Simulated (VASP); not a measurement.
# PtS2 in VASP: settings compared

PtS2 is run at these levels: PBE, r2SCAN; tasks: single point.

All numbers are computed with VASP 6.6.1; they aren't measurements. Logs are shortened: lines on timing, memory, paths and dates and some standing lists are left out, and cuts for length are marked.

## (1) The cell of the first run

The cell holds a slab with vacuum, 3 atoms: a = 3.538 Å, b = 3.538 Å, c = 29.685 Å, α = 90.00°, β = 90.00°, γ = 120.00°.

## (2) Single point, PBE

Input file INCAR:

```
SYSTEM = PtS2
PREC = Accurate ; ENCUT = 400
EDIFF = 1E-6 ; ISMEAR = 0
SIGMA = 0.01 ; LREAL = .FALSE.
LASPH = .TRUE. ; NELM = 120
ALGO = Normal ; ISIF = 2
LWAVE = .FALSE. ; LCHARG = .FALSE.
LDIPOL = .TRUE. ; IDIPOL = 3
DIPOL = 0.5 0.5 0.303 ; GGA = PE
NBANDS = 18 ; GGA_COMPAT = .FALSE.
NELMDL = -8
```

Input file KPOINTS:

```
regular mesh
0
G
  6 6 1
  0 0 0
```

Input file POSCAR:

```
PtS2
1.0
    3.5380032266      0.0000000000      0.0000000000
   -1.7690016133      3.0640006729      0.0000000000
    0.0000000000      0.0000000000     29.6849614792
Pt S
1 2
Direct
    0.0000000000      0.0000000000      0.3031838194
    0.3333333333      0.6666666667      0.3449445073
    0.6666666667      0.3333333333      0.2614231315
```

Potentials or basis: VASP PAW PBE potentials, release 64 (Pt, S).

On the command line:

```bash
> cat potpaw_PBE.64/Pt/POTCAR potpaw_PBE.64/S/POTCAR > POTCAR
> mpirun -np 1 vasp_std > vasp.out
```

OUTCAR:

```text
SYSTEM = PtS2
   PREC = Accurate
   ENCUT = 400
   EDIFF = 1E-6
   ISMEAR = 0
   LREAL = .FALSE.
   LASPH = .TRUE.
   NELM = 120
   ISIF = 2
   GGA = PE
   NELMDL = -8

 ion  position               nearest neighbor table
   1  0.000  0.000  0.303-   3 2.39   2 2.39   3 2.39   2 2.39   3 2.39   2 2.39
   2  0.333  0.667  0.345-   1 2.39   1 2.39   1 2.39
   3  0.667  0.333  0.261-   1 2.39   1 2.39   1 2.39

  LATTYP: Found a hexagonal cell.
 ALAT       =     3.5380032266
 C/A-ratio  =     8.3903149822

  Lattice vectors:

 A1 = (   3.5380032266,   0.0000000000,   0.0000000000)
 A2 = (  -1.7690016133,   3.0640006729,   0.0000000000)
 A3 = (   0.0000000000,   0.0000000000,  29.6849614792)

Analysis of symmetry for initial positions (statically):
=====================================================================
 Subroutine PRICEL returns:
 Original cell was already a primitive cell.

 Routine SETGRP: Setting up the symmetry group for a
 hexagonal supercell.

 Subroutine GETGRP returns: Found 12 space group operations
 (whereof  6 operations were pure point group operations)
 out of a pool of 24 trial point group operations.

The static configuration has the point symmetry C_3v.
 The point group associated with its full space group is D_3d.

Analysis of symmetry for dynamics (positions and initial velocities):
=====================================================================
 Subroutine PRICEL returns:
 Original cell was already a primitive cell.

 Routine SETGRP: Setting up the symmetry group for a
 hexagonal supercell.

 Subroutine GETGRP returns: Found 12 space group operations
 (whereof  6 operations were pure point group operations)
 out of a pool of 24 trial point group operations.

The dynamic configuration has the point symmetry C_3v.
 The point group associated with its full space group is D_3d.

 Subroutine INISYM returns: Found 12 space group operations
 (whereof  6 operations are pure point group operations),
 and found     1 'primitive' translations

----------------------------------------------------------------------------------------

                                     Primitive cell

  volume of cell :     321.7982

  direct lattice vectors                    reciprocal lattice vectors
     3.538003227  0.000000000  0.000000000     0.282645305  0.163185343  0.000000000
    -1.769001613  3.064000673  0.000000000     0.000000000  0.326370686  0.000000000
     0.000000000  0.000000000 29.684961479     0.000000000  0.000000000  0.033687091

  length of vectors
     3.538003227  3.538003227 29.684961479     0.326370686  0.326370686  0.033687091

  position of ions in fractional coordinates (direct lattice)
     0.000000000  0.000000000  0.303183819
     0.333333333  0.666666667  0.344944507
     0.666666667  0.333333333  0.261423132

  ion indices of the primitive-cell ions
   primitive index   ion index
                 1           1
                 2           2
                 3           3

----------------------------------------------------------------------------------------

 KPOINTS: regular mesh

Automatic generation of k-mesh.
 Grid dimensions read from file:
 generate k-points for:    6    6    1

 Generating k-lattice:

  Cartesian coordinates                     Fractional coordinates (reciprocal lattice)
     0.047107551  0.027197557  0.000000000     0.166666667 -0.000000000  0.000000000
     0.000000000  0.054395114  0.000000000     0.000000000  0.166666667  0.000000000
     0.000000000  0.000000000  0.033687091     0.000000000  0.000000000  1.000000000

  Length of vectors
     0.054395114  0.054395114  0.033687091

  Shift w.r.t. Gamma in fractional coordinates (k-lattice)
     0.000000000  0.000000000  0.000000000

 Subroutine IBZKPT returns following result:
 ===========================================

 Found      7 irreducible k-points:

 Following reciprocal coordinates:
            Coordinates               Weight
  0.000000  0.000000  0.000000      1.000000
  0.166667 -0.000000  0.000000      6.000000
  0.333333 -0.000000  0.000000      6.000000
  0.500000  0.000000  0.000000      3.000000
  0.166667  0.166667  0.000000      6.000000
  0.333333  0.166667  0.000000     12.000000
  0.333333  0.333333  0.000000      2.000000
   k-points           NKPTS =      7   k-points in BZ     NKDIM =      7   number of bands    NBANDS=     18
   number of dos      NEDOS =    301   number of ions     NIONS =      3
   total plane-waves  NPLWV = 112896
   dimension x,y,z NGX =    24 NGY =   24 NGZ =  196
   dimension x,y,z NGXF=    48 NGYF=   48 NGZF=  392
   ions per type =               1   2
   NGX,Y,Z   is equivalent  to a cutoff of  11.28, 11.28, 10.98 a.u.
   NGXF,Y,Z  is equivalent  to a cutoff of  22.55, 22.55, 21.95 a.u.
 SYSTEM =  PtS2
   PREC   = accura    normal or accurate (medium, high low for compatibility)
   ISTART =      0    job   : 0-new  1-cont  2-samecut
   ICHARG =      2    charge: 1-file 2-atom 10-const
   ISPIN  =      1    spin polarized calculation?
   LNONCOLLINEAR =      F non collinear calculations
   LSORBIT =      F    spin-orbit coupling
   LASPH  =      T    aspherical Exc in radial PAW
   ENCUT  =  400.0 eV  29.40 Ry    5.42 a.u.   5.77  5.77 48.41*2*pi/ulx,y,z
   NELM   =    120;   NELMIN=  2; NELMDL= -8     # of ELM steps
   EDIFF  = 0.1E-05   stopping-criterion for ELM
   LREAL  =      F    real-space projection
   EDIFFG = 0.1E-04   stopping-criterion for IOM
   NSW    =      0    number of steps for IOM
   IBRION =     -1    ionic relax: 0-MD 1-quasi-New 2-CG
   NFREE  =      0    steps in history (QN), initial steepest desc. (CG)
   ISIF   =      2    stress and relaxation
   ISYM   =      2    0-nonsym 1-usesym 2-fastsym
   POTIM  = 0.5000    time-step for ionic-motion
   TEBEG  =    0.0;   TEEND  =   0.0 temperature during run
   PSTRESS=    0.0 pullay stress
   NELECT =      22.0000    total number of electrons
   NUPDOWN=      -1.0000    fix difference up-down
   EMIN   =  10.00;   EMAX   =-10.00  energy-range for DOS
   EFERMI =   0.00;   METHOD = LEGACY
   ISMEAR =     0;   SIGMA  =   0.01  broadening in eV -4-tet -1-fermi 0-gaus
   EFERMI_NEDOS =   21; number of points for ismear=-14 and -15
   IALGO  =     38    algorithm
   IMIX   =      4    mixing-type and parameters
     AMIX     =   0.40;   BMIX     =  1.00
     AMIX_MAG =   1.60;   BMIX_MAG =  1.00
  volume/ion in A,a.u.               =     107.27       723.87
  Fermi-wavevector in a.u.,A,eV,Ry     =   0.669403  1.264989  6.096782  0.448101
  Thomas-Fermi vector in A             =   1.744608
   LORBIT       =      0    0 simple, 1 ext, 2 COOP (PROOUT), +10 PAW based schemes
   GGA     = PE    functional components
   LHFCALC =     F    Hartree Fock is set to
   AEXX    =    0.0000 exact exchange contribution
   IVDW    =     0    specifies the selected vdW correction
   LEPSILON=     F    determine dielectric tensor
   LRPA    =     F    only Hartree local field effects (RPA)
 non-spin polarized calculation
 Gauss-broadening in eV      SIGMA  =   0.01
  energy-cutoff  :      400.00
  volume of cell :      321.80
 maximum number of plane-waves:      5892
 NGX is ok and might be reduce to    24
   NGX = 11   NGY = 11   NGZ = 97

 dipolmoment           0.000000      0.000000     -0.000000 electrons x Angstroem

 number of electron      21.9999989 magnetization

 dipolmoment           0.000000      0.000000      0.000008 electrons x Angstroem

 Free energy of the ion-electron system (eV)
  ---------------------------------------------------
  ext. energy  EPLUGINS =         0.00000000
  ---------------------------------------------------
  free energy    TOTEN  =       -15.45130575 eV

  energy without entropy =      -15.45130575  energy(sigma->0) =      -15.45130575

 E-fermi :  -4.2134     XC(G=0):  -2.2588

 val. band max:       -4.2646920970   @ k =   0.1667   0.1667   0.0000
 cond. band min:      -2.1752298627   @ k =   0.1667  -0.0000   0.0000
 fundamental gap:      2.0894622342
 Fermi energy:        -4.2133729050

 k-point     1 :       0.0000    0.0000    0.0000
  band No.  band energies     occupation
      1     -18.3156      2.00000
      2     -16.0967      2.00000
      3      -9.8185      2.00000
      4      -9.8185      2.00000
      5      -9.5398      2.00000
      6      -7.1449      2.00000
[... 10 lines left out ...]
     17       2.0575      0.00000
     18       2.4189      0.00000

 k-point     2 :       0.1667   -0.0000    0.0000
  band No.  band energies     occupation
      1     -17.9744      2.00000
      2     -16.1672      2.00000
      3      -9.7789      2.00000
      4      -9.6180      2.00000
      5      -9.2273      2.00000
      6      -7.7231      2.00000
[... 10 lines left out ...]
     17       2.7514      0.00000
     18       2.8038      0.00000

 k-point     3 :       0.3333   -0.0000    0.0000
  band No.  band energies     occupation
      1     -17.1568      2.00000
      2     -16.3003      2.00000
      3      -9.8999      2.00000
      4      -9.3131      2.00000
      5      -8.9766      2.00000
      6      -8.2544      2.00000
[... 10 lines left out ...]
     17       3.6299      0.00000
     18       3.8902      0.00000

 k-point     4 :       0.5000    0.0000    0.0000
  band No.  band energies     occupation
      1     -16.6892      2.00000
      2     -16.2980      2.00000
      3     -10.6536      2.00000
      4      -9.2602      2.00000
      5      -8.3438      2.00000
      6      -8.0898      2.00000
[... 10 lines left out ...]
     17       4.8841      0.00000
     18       5.4455      0.00000

 k-point     5 :       0.1667    0.1667    0.0000
  band No.  band energies     occupation
      1     -17.3822      2.00000
      2     -16.2733      2.00000
      3      -9.5855      2.00000
      4      -9.4798      2.00000
      5      -8.8636      2.00000
      6      -8.1168      2.00000
[... 10 lines left out ...]
     17       3.4289      0.00000
     18       3.6287      0.00000

 k-point     6 :       0.3333    0.1667    0.0000
  band No.  band energies     occupation
      1     -16.6591      2.00000
      2     -16.3504      2.00000
      3     -10.1565      2.00000
      4      -9.3858      2.00000
      5      -8.6027      2.00000
      6      -7.9300      2.00000
[... 10 lines left out ...]
     17       4.6424      0.00000
     18       5.1707      0.00000

 k-point     7 :       0.3333    0.3333    0.0000
  band No.  band energies     occupation
      1     -16.3781      2.00000
      2     -16.3781      2.00000
      3      -9.6367      2.00000
      4      -9.4444      2.00000
      5      -9.4444      2.00000
      6      -7.7255      2.00000
[... 10 lines left out ...]
     17       5.2080      0.00000
     18       5.3167      0.00000

------------------------ aborting loop because EDIFF is reached ----------------------------------------

 vacuum level on the upper side and lower side of the slab       (xc-potential included)        -0.007        -0.007

  FORCE on cell =-STRESS in cart. coord.  units (eV):
  Direction    XX          YY          ZZ          XY          YZ          ZX
  --------------------------------------------------------------------------------------
  -------------------------------------------------------------------------------------
  Total        0.8749239      0.8749239      0.1658699      0.0000000      0.0000000      0.0000000
  in kB        4.3560946      4.3560946      0.8258375      0.0000000      0.0000000      0.0000000
  external PRESSURE =       3.1793422 kB  Pullay stress =       0.0000000 kB

 VOLUME and BASIS-vectors are now :
 -----------------------------------------------------------------------------
  energy-cutoff  :      400.00
  volume of cell :      321.80
      direct lattice vectors                 reciprocal lattice vectors
     3.538003227  0.000000000  0.000000000     0.282645305  0.163185343  0.000000000
    -1.769001613  3.064000673  0.000000000     0.000000000  0.326370686  0.000000000
     0.000000000  0.000000000 29.684961479     0.000000000  0.000000000  0.033687091

 POSITION                                       TOTAL-FORCE (eV/Angst)
 -----------------------------------------------------------------------------------
      0.00000      0.00000      9.00000        -0.000000     -0.000000     -0.000000
     -0.00000      2.04267     10.23966        -0.000000      0.000000      0.077085
      1.76900      1.02133      7.76034         0.000000     -0.000000     -0.077085
 -----------------------------------------------------------------------------------
    total drift:                                0.000000      0.000000      0.000079

  FREE ENERGIE OF THE ION-ELECTRON SYSTEM (eV)
  ---------------------------------------------------
  free  energy   TOTEN  =       -15.4513057503 eV

  energy  without entropy=      -15.4513057503  energy(sigma->0) =      -15.45130575

 vacuum level on the upper side and lower side of the slab         2.074         2.074
```

It took 76 s on 1 thread of AMD EPYC 7R43 (Zen 3), shared host; peak memory 0.29 GiB.

Results:

| Quantity | Value |
| --- | --- |
| Free energy | -15.4513 eV |
| Largest force | 0.077 eV/Å |
| Band gap on the k mesh | 2.09 eV, indirect (least direct gap 2.10 eV) |

Forces on the atoms (eV/Å):
```
Pt   0.000  0.000  0.000
S    0.000  0.000  0.077
S    0.000  0.000 -0.077
```

Caveat: spin-orbit coupling is left out, which moves the levels of the heavy elements.

(Part 1 of 2 ends here.)
